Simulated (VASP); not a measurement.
# RaS (F-43m) in VASP: a series of runs

Aim: see how the results for RaS move with the level of theory and the settings. Levels: PBE, LDA, r2SCAN. Tasks: single point.

All numbers are computed with VASP 6.6.1; they aren't measurements. Logs are shortened: lines on timing, memory, paths and dates and some standing lists are left out, and cuts for length are marked.

## Step 1: The cell of the first run

Symmetry: F-43m, No. 216, cubic system. Conventional cell: a = 7.460 Å, b = 7.460 Å, c = 7.460 Å, α = 90.00°, β = 90.00°, γ = 90.00°. Ra (site symmetry -43m) has 4 S at 3.23 Å within 4.2 Å. Within 4.2 Å of S (site symmetry -43m) lie 4 Ra at 3.23 Å.

## Step 2: Single point, PBE

INCAR

```
ALGO     = Fast           # electronic algorithm
EDIFF    = 1E-6           # SCF threshold, eV
ENCUT    = 520            # plane-wave cutoff, eV
GGA      = PE             # functional
ISIF     = 2              # what is computed and relaxed
ISMEAR   = 0              # smearing method
LASPH    = T              # aspherical terms in the spheres
LCHARG   = T              # write CHGCAR
LELF     = T              # ELF
LREAL    = F              # projectors in reciprocal space
LVHAR    = T            
LWAVE    = F              # write WAVECAR
NBANDS   = 15             # bands
NELM     = 100            # most SCF steps
PREC     = Accurate       # precision mode
SIGMA    = 0.05           # smearing width, eV
```

KPOINTS

```
k-points
0
Gamma
  8 8 8
```

POSCAR

```
RaS
1.0
    0.0000000000      3.7299562272      3.7299562272
    3.7299562272      0.0000000000      3.7299562272
    3.7299562272      3.7299562272      0.0000000000
Ra S
1 1
Direct
    0.0000000000      0.0000000000      0.0000000000
    0.2500000000      0.2500000000      0.2500000000
```

Potentials or basis: VASP PAW PBE potentials, release 64 (Ra_sv, S).

On the command line:

```
> cat potpaw_PBE.64/Ra_sv/POTCAR potpaw_PBE.64/S/POTCAR > POTCAR
> mpirun -np 1 vasp_std > vasp.out
```

OUTCAR:

```text
EDIFF = 1E-6
   ENCUT = 520
   GGA = PE
   ISIF = 2
   ISMEAR = 0
   LASPH = T
   LREAL = F
   NELM = 100
   PREC = Accurate

 ion  position               nearest neighbor table
   1  0.000  0.000  0.000-   2 3.23   2 3.23   2 3.23   2 3.23
   2  0.250  0.250  0.250-   1 3.23   1 3.23   1 3.23   1 3.23

  LATTYP: Found a face centered cubic cell.
 ALAT       =     7.4599124544

  Lattice vectors:

 A1 = (   0.0000000000,   3.7299562272,   3.7299562272)
 A2 = (   3.7299562272,   0.0000000000,   3.7299562272)
 A3 = (   3.7299562272,   3.7299562272,   0.0000000000)

Analysis of symmetry for initial positions (statically):
=====================================================================
 Subroutine PRICEL returns:
 Original cell was already a primitive cell.

 Routine SETGRP: Setting up the symmetry group for a
 face centered cubic supercell.

 Subroutine GETGRP returns: Found 24 space group operations
 (whereof 24 operations were pure point group operations)
 out of a pool of 48 trial point group operations.

The static configuration has the point symmetry T_d .

Analysis of symmetry for dynamics (positions and initial velocities):
=====================================================================
 Subroutine PRICEL returns:
 Original cell was already a primitive cell.

 Routine SETGRP: Setting up the symmetry group for a
 face centered cubic supercell.

 Subroutine GETGRP returns: Found 24 space group operations
 (whereof 24 operations were pure point group operations)
 out of a pool of 48 trial point group operations.

The dynamic configuration has the point symmetry T_d .

 Subroutine INISYM returns: Found 24 space group operations
 (whereof 24 operations are pure point group operations),
 and found     1 'primitive' translations

----------------------------------------------------------------------------------------

                                     Primitive cell

  volume of cell :     103.7866

  direct lattice vectors                    reciprocal lattice vectors
     0.000000000  3.729956227  3.729956227    -0.134049830  0.134049830  0.134049830
     3.729956227  0.000000000  3.729956227     0.134049830 -0.134049830  0.134049830
     3.729956227  3.729956227  0.000000000     0.134049830  0.134049830 -0.134049830

  length of vectors
     5.274954684  5.274954684  5.274954684     0.232181117  0.232181117  0.232181117

  position of ions in fractional coordinates (direct lattice)
     0.000000000  0.000000000  0.000000000
     0.250000000  0.250000000  0.250000000

  ion indices of the primitive-cell ions
[... 88 lines left out ...]
   EMIN   =  10.00;   EMAX   =-10.00  energy-range for DOS
   EFERMI =   0.00;   METHOD = LEGACY
   ISMEAR =     0;   SIGMA  =   0.05  broadening in eV -4-tet -1-fermi 0-gaus
   EFERMI_NEDOS =   21; number of points for ismear=-14 and -15
   IALGO  =     68    algorithm
   IMIX   =      4    mixing-type and parameters
     AMIX     =   0.40;   BMIX     =  1.00
     AMIX_MAG =   1.60;   BMIX_MAG =  1.00
  volume/ion in A,a.u.               =      51.89       350.19
  Fermi-wavevector in a.u.,A,eV,Ry     =   0.877811  1.658823 10.484002  0.770552
  Thomas-Fermi vector in A             =   1.997811
   LORBIT       =      0    0 simple, 1 ext, 2 COOP (PROOUT), +10 PAW based schemes
   GGA     = PE    functional components
   LHFCALC =     F    Hartree Fock is set to
   AEXX    =    0.0000 exact exchange contribution
   IVDW    =     0    specifies the selected vdW correction
   LEPSILON=     F    determine dielectric tensor
   LRPA    =     F    only Hartree local field effects (RPA)
 non-spin polarized calculation
 RMM-DIIS sequential band-by-band and
 Gauss-broadening in eV      SIGMA  =   0.05
  energy-cutoff  :      520.00
  volume of cell :      103.79
 maximum number of plane-waves:      2826
   NGX = 19   NGY = 19   NGZ = 19

 number of electron      15.9999999 magnetization

 Free energy of the ion-electron system (eV)
  ---------------------------------------------------
  ext. energy  EPLUGINS =         0.00000000
  ---------------------------------------------------
  free energy    TOTEN  =        -8.87638532 eV

  energy without entropy =       -8.87638532  energy(sigma->0) =       -8.87638532

 E-fermi :   0.5390     XC(G=0):  -6.8552

 val. band max:        0.2166797217   @ k =  -0.2500   0.5000   0.2500
 cond. band min:       2.2778899089   @ k =   0.0000   0.0000   0.0000
 fundamental gap:      2.0612101872
 Fermi energy:         0.5389998143

 k-point     1 :       0.0000    0.0000    0.0000
  band No.  band energies     occupation
      1     -28.1872      2.00000
      2      -9.8927      2.00000
      3      -9.8927      2.00000
      4      -9.8927      2.00000
      5      -9.6332      2.00000
      6      -0.3351      2.00000
      7      -0.3351      2.00000
      8      -0.3351      2.00000
      9       2.2779      0.00000
     10       5.4234      0.00000
     11       5.4234      0.00000
     12       6.6870      0.00000
     13       6.6870      0.00000
     14       6.6870      0.00000
[... 401 lines left out ...]
      2     -10.7141      2.00000
      3     -10.0017      2.00000
      4      -9.9481      2.00000
      5      -8.7005      2.00000
      6      -0.4390      2.00000
      7      -0.1280      2.00000
      8       0.0310      2.00000
      9       3.9734      0.00000
     10       4.7210      0.00000
     11       5.5342      0.00000
     12       5.8595      0.00000
     13       6.8982      0.00000
     14       7.4284      0.00000
     15       8.1743      0.00000

 [... further k-points ...]

------------------------ aborting loop because EDIFF is reached ----------------------------------------

  FORCE on cell =-STRESS in cart. coord.  units (eV):
  Direction    XX          YY          ZZ          XY          YZ          ZX
  --------------------------------------------------------------------------------------
  -------------------------------------------------------------------------------------
  Total       -1.2273563     -1.2273563     -1.2273563      0.0000000     -0.0000000      0.0000000
  in kB      -18.9469825    -18.9469825    -18.9469825      0.0000000     -0.0000000      0.0000000
  external PRESSURE =     -18.9469825 kB  Pullay stress =       0.0000000 kB

 VOLUME and BASIS-vectors are now :
 -----------------------------------------------------------------------------
  energy-cutoff  :      520.00
  volume of cell :      103.79
      direct lattice vectors                 reciprocal lattice vectors
     0.000000000  3.729956227  3.729956227    -0.134049830  0.134049830  0.134049830
     3.729956227  0.000000000  3.729956227     0.134049830 -0.134049830  0.134049830
     3.729956227  3.729956227  0.000000000     0.134049830  0.134049830 -0.134049830

 POSITION                                       TOTAL-FORCE (eV/Angst)
 -----------------------------------------------------------------------------------
      0.00000      0.00000      0.00000        -0.000000     -0.000000     -0.000000
      1.86498      1.86498      1.86498         0.000000      0.000000      0.000000
 -----------------------------------------------------------------------------------
    total drift:                                0.000000      0.000000      0.000000

  FREE ENERGIE OF THE ION-ELECTRON SYSTEM (eV)
  ---------------------------------------------------
  free  energy   TOTEN  =        -8.8763853238 eV

  energy  without entropy=       -8.8763853238  energy(sigma->0) =       -8.87638532
```

stdout:

```text
POSCAR found type information on POSCAR RaS
 POSCAR found :  2 types and       2 ions
 scaLAPACK will be used
 LDA part: xc-table for (Slater+PW92), standard interpolation
 POSCAR, INCAR and KPOINTS ok, starting setup
 FFT: planning ... GRIDC
 FFT: planning ... GRID_SOFT
 FFT: planning ... GRID
 WAVECAR not read
 entering main loop
```

Run time: 68 s. Hardware: 1 thread of Intel Xeon Platinum 8488C (Sapphire Rapids), shared host; peak memory 0.27 GiB.

What came out:

```yaml
Free_energy: -8.8764 eV
Pressure: -1.9 GPa
Band_gap_on_the_k_mesh: 2.06 eV (least direct gap 2.61 eV)
```

Levels at points of the mesh, in eV from the valence-band top:
```
           k point  band 4  band 5  band 6  band 7  band 8  band 9  band 10  band 11  band 12  band 13
(0.00, 0.00, 0.00)  -10.11   -9.85   -0.55   -0.55   -0.55    2.06     5.21     5.21     6.47     6.47
(0.50, 0.00, 0.00)  -10.15   -9.04   -0.60   -0.34   -0.34    4.08     4.74     5.20     5.20     6.36
(0.50, 0.50, 0.00)  -10.20   -8.85   -1.02    0.00    0.00    3.48     4.33     6.35     6.35     6.55
```

Caveat: spin-orbit coupling is left out, which moves the levels of the heavy elements.

## Step 3: Single point, LDA

This run uses another cell than the first one, of 47.47 Å³/atom.

INCAR

```
ALGO = Normal
EDIFF = 1E-7
ENCUT = 520
ISIF = 2
ISMEAR = 0
LASPH = T
LCHARG = F
LREAL = F
LWAVE = F
NBANDS = 15
NELM = 100
PREC = Accurate
SIGMA = 0.05
```

KPOINTS is that of step 2.

POSCAR

```
RaS
1.0
    0.0000000000      3.6209405838      3.6209405838
    3.6209405838      0.0000000000      3.6209405838
    3.6209405838      3.6209405838      0.0000000000
Ra S
1 1
Direct
    0.0000000000      0.0000000000      0.0000000000
    0.2500000000      0.2500000000      0.2500000000
```

Potentials or basis: VASP PAW LDA potentials, release 64 (Ra_sv, S).

On the command line:

```
> cat potpaw_LDA.64/Ra_sv/POTCAR potpaw_LDA.64/S/POTCAR > POTCAR
> mpirun -np 1 vasp_std > vasp.out
```

Run time: 52 s. Hardware: 1 thread of Intel Xeon Platinum 8488C (Sapphire Rapids), shared host; peak memory 0.23 GiB.

Results (log left out):

* Free energy: -9.7069 eV
* Pressure: -1.8 GPa
* Band gap on the k mesh: 1.87 eV (least direct gap 2.59 eV)

Levels at points of the mesh, in eV from the valence-band top:
| k point | band 5 | band 6 | band 7 | band 8 | band 9 | band 10 | band 11 | band 12 |
| --- | --- | --- | --- | --- | --- | --- | --- | --- |
| (0.00, 0.00, 0.00) | -9.85 | -0.72 | -0.72 | -0.72 | 1.87 | 5.20 | 5.20 | 6.51 |
| (0.50, 0.00, 0.00) | -8.80 | -0.69 | -0.45 | -0.45 | 3.97 | 4.66 | 5.17 | 5.17 |
| (0.50, 0.50, 0.00) | -8.54 | -1.25 | 0.00 | 0.00 | 3.27 | 4.22 | 6.45 | 6.45 |

Caveat: spin-orbit coupling is left out, which moves the levels of the heavy elements.

## Step 4: Single point, r2SCAN

This run uses another cell than the first one, of 47.47 Å³/atom.

POSCAR is that of step 3.

INCAR.step1

```
SYSTEM = RaS
PREC = Accurate
ENCUT = 520
ISMEAR = 0
SIGMA = 0.05
LREAL = .FALSE.
LASPH = .TRUE.
NELM = 100
NBANDS = 15
GGA = PE
ALGO = Normal
EDIFF = 1E-4
LWAVE = .TRUE.
LCHARG = .FALSE.
```

INCAR.step2

```
SYSTEM = RaS
PREC = Accurate
ENCUT = 520
EDIFF = 1E-6
ISMEAR = 0
SIGMA = 0.05
LREAL = .FALSE.
LASPH = .TRUE.
NELM = 100
ALGO = Normal
ISIF = 2
LWAVE = .FALSE.
LCHARG = .FALSE.
METAGGA = R2SCAN
LMIXTAU = .TRUE.
NBANDS = 15
ISTART = 1
```

KPOINTS

```
Automatic mesh
0
G
  8 8 8
  0 0 0
```

Potentials or basis: VASP PAW PBE potentials, release 64 (Ra_sv, S).

On the command line:

```
> cat potpaw_PBE.64/Ra_sv/POTCAR potpaw_PBE.64/S/POTCAR > POTCAR
> cp INCAR.step1 INCAR
> mpirun -np 1 vasp_std > vasp.out
> cp INCAR.step2 INCAR
> mpirun -np 1 vasp_std > vasp.out
```

OUTCAR:

```text
SYSTEM = RaS
   PREC = Accurate
   ENCUT = 520
   EDIFF = 1E-6
   ISMEAR = 0
   LREAL = .FALSE.
   LASPH = .TRUE.
   NELM = 100
   ISIF = 2
   METAGGA = R2SCAN
   ISTART = 1

 ion  position               nearest neighbor table
   1  0.000  0.000  0.000-   2 3.14   2 3.14   2 3.14   2 3.14
   2  0.250  0.250  0.250-   1 3.14   1 3.14   1 3.14   1 3.14

  LATTYP: Found a face centered cubic cell.
 ALAT       =     7.2418811676

  Lattice vectors:

 A1 = (   0.0000000000,   3.6209405838,   3.6209405838)
 A2 = (   3.6209405838,   0.0000000000,   3.6209405838)
 A3 = (   3.6209405838,   3.6209405838,   0.0000000000)

Analysis of symmetry for initial positions (statically):
=====================================================================
 Subroutine PRICEL returns:
 Original cell was already a primitive cell.

 Routine SETGRP: Setting up the symmetry group for a
 face centered cubic supercell.

 Subroutine GETGRP returns: Found 24 space group operations
 (whereof 24 operations were pure point group operations)
 out of a pool of 48 trial point group operations.

The static configuration has the point symmetry T_d .

Analysis of symmetry for dynamics (positions and initial velocities):
=====================================================================
 Subroutine PRICEL returns:
 Original cell was already a primitive cell.

 Routine SETGRP: Setting up the symmetry group for a
 face centered cubic supercell.

 Subroutine GETGRP returns: Found 24 space group operations
 (whereof 24 operations were pure point group operations)
 out of a pool of 48 trial point group operations.

The dynamic configuration has the point symmetry T_d .

 Subroutine INISYM returns: Found 24 space group operations
 (whereof 24 operations are pure point group operations),
 and found     1 'primitive' translations

----------------------------------------------------------------------------------------

[... 121 lines left out ...]
   LEPSILON=     F    determine dielectric tensor
   LRPA    =     F    only Hartree local field effects (RPA)
 non-spin polarized calculation
 Gauss-broadening in eV      SIGMA  =   0.05
  energy-cutoff  :      520.00
  volume of cell :       94.95
 maximum number of plane-waves:      2637
 NGX is ok and might be reduce to    40
   NGX = 19   NGY = 19   NGZ = 19

 number of electron      16.0000001 magnetization

 Free energy of the ion-electron system (eV)
  ---------------------------------------------------
  ext. energy  EPLUGINS =         0.00000000
  ---------------------------------------------------
  free energy    TOTEN  =       -76.44083467 eV

  energy without entropy =      -76.44083467  energy(sigma->0) =      -76.44083467

 E-fermi :   0.6306     XC(G=0):  -7.6077

 val. band max:        0.3706362949   @ k =  -0.2500   0.5000   0.2500
 cond. band min:       2.8489926269   @ k =   0.0000   0.0000   0.0000
 fundamental gap:      2.4783563319
 Fermi energy:         0.6305678446

 k-point     1 :       0.0000    0.0000    0.0000
  band No.  band energies     occupation
      1     -28.4412      2.00000
      2     -10.0666      2.00000
      3      -9.7725      2.00000
      4      -9.7725      2.00000
      5      -9.7725      2.00000
      6      -0.3334      2.00000
      7      -0.3334      2.00000
      8      -0.3334      2.00000
      9       2.8490      0.00000
     10       6.2439      0.00000
     11       6.2439      0.00000
     12       7.5385      0.00000
     13       7.5385      0.00000
     14       7.5385      0.00000
[... 401 lines left out ...]
      2     -11.1004      2.00000
      3      -9.9373      2.00000
      4      -9.8571      2.00000
      5      -8.6013      2.00000
      6      -0.3661      2.00000
      7      -0.0483      2.00000
      8       0.1389      2.00000
      9       4.4430      0.00000
     10       5.3663      0.00000
     11       6.3333      0.00000
     12       6.8465      0.00000
     13       7.9688      0.00000
     14       8.6816      0.00000
     15       9.4196      0.00000

 [... further k-points ...]

------------------------ aborting loop because EDIFF is reached ----------------------------------------

  FORCE on cell =-STRESS in cart. coord.  units (eV):
  Direction    XX          YY          ZZ          XY          YZ          ZX
  --------------------------------------------------------------------------------------
  -------------------------------------------------------------------------------------
  Total        0.0064148      0.0064148      0.0064148      0.0000000      0.0000000      0.0000000
  in kB        0.1082423      0.1082423      0.1082423      0.0000000      0.0000000      0.0000000
  external PRESSURE =       0.1082423 kB  Pullay stress =       0.0000000 kB

 VOLUME and BASIS-vectors are now :
 -----------------------------------------------------------------------------
  energy-cutoff  :      520.00
  volume of cell :       94.95
      direct lattice vectors                 reciprocal lattice vectors
     0.000000000  3.620940584  3.620940584    -0.138085668  0.138085668  0.138085668
     3.620940584  0.000000000  3.620940584     0.138085668 -0.138085668  0.138085668
     3.620940584  3.620940584  0.000000000     0.138085668  0.138085668 -0.138085668

 POSITION                                       TOTAL-FORCE (eV/Angst)
 -----------------------------------------------------------------------------------
      0.00000      0.00000      0.00000         0.000000      0.000000      0.000000
      1.81047      1.81047      1.81047        -0.000000     -0.000000     -0.000000
 -----------------------------------------------------------------------------------
    total drift:                               -0.000000     -0.000000     -0.000000

  FREE ENERGIE OF THE ION-ELECTRON SYSTEM (eV)
  ---------------------------------------------------
  free  energy   TOTEN  =       -76.4408346668 eV

  energy  without entropy=      -76.4408346668  energy(sigma->0) =      -76.44083467
```

It took 2.9 min on 1 thread of Intel Xeon Platinum 8488C (Sapphire Rapids), shared host; peak memory 0.29 GiB.

What came out:

| Property | Result |
| --- | --- |
| Free energy | -76.4408 eV |
| Pressure | 0.0 GPa |
| Band gap on the k mesh | 2.48 eV (least direct gap 3.18 eV) |

Caveat: the PAW data sets were made with another functional, which shifts forces and pressure a little; spin-orbit coupling is left out, which moves the levels of the heavy elements.

## Step 5: Overview

```tsv
level	potentials or basis	cell	gap on the mesh (eV)	pressure (GPa)
PBE	VASP PAW PBE potentials, release 64 (Ra_sv, S)	a = 5.275 Å, angles 60.0°, 2 atoms	2.06	-1.9
LDA	VASP PAW LDA potentials, release 64 (Ra_sv, S)	a = 5.121 Å, angles 60.0°, 2 atoms	1.87	-1.8
r2SCAN	VASP PAW PBE potentials, release 64 (Ra_sv, S)	a = 5.121 Å, angles 60.0°, 2 atoms	2.48	0.0
```

Alike in all rows: task single point; no spin polarisation; k mesh 8 × 8 × 8; cutoff (eV) 520; smearing gaussian 0.05 eV.

Caveats: spin-orbit coupling is left out, which moves the levels of the heavy elements; the PAW data sets were made with another functional, which shifts forces and pressure a little (at least some runs).

Total energies depend on the potentials used, so only differences within one code and one set of settings carry meaning.
